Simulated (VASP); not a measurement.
Here is a VASP 6.6.1 calculation.

Contents of INCAR:

```
SYSTEM = Ta
PREC = Accurate
ENCUT = 520
EDIFF = 1E-6
ISMEAR = 0
SIGMA = 0.15
LREAL = .FALSE.
LASPH = .TRUE.
NELM = 80
ALGO = Fast
ISIF = 2
LWAVE = .FALSE.
LCHARG = .FALSE.
GGA = PS
NBANDS = 12
```

The input KPOINTS:

```
Automatic mesh
0
G
  20 20 20
  0 0 0
```

The input POSCAR:

```
Ta
1.0
   -1.5199998761      1.6402286350      1.4762057715
    1.5199998761     -1.6402286350      1.4762057715
    1.5199998761      1.6402286350     -1.4762057715
Ta
1
Direct
    0.0000000000      0.0000000000      0.0000000000
```

Potentials or basis: VASP PAW PBE potentials, release 64 (Ta_pv).

Run with:

```bash
$ cat potpaw_PBE.64/Ta_pv/POTCAR > POTCAR
$ mpirun -np 1 vasp_std > vasp.out
```

Task: Estimate the pressure.

Result: 54.8 GPa.

Task: Predict the band gap on the k mesh.

Result: Zero (an odd number of electrons rules out a gap without spin polarisation).

Stress tensor (GPa, compression positive):
```
58.89  0.00  0.00
 0.00 43.43  0.00
 0.00  0.00 62.17
```

Caveat: the cell differs from its parent crystal (normal strain along x -0.0733, normal strain along z -0.1000); the stress differs along the axes, from 43 to 62 GPa; the PAW data sets were made with another functional, which shifts forces and pressure a little; spin-orbit coupling is left out, which moves the levels of the heavy elements.

Time and hardware: the PBEsol single point behind this took 2 min of wall time on one MPI rank of Intel Xeon Platinum 8559C (Emerald Rapids). The host was shared, so the time is rough.
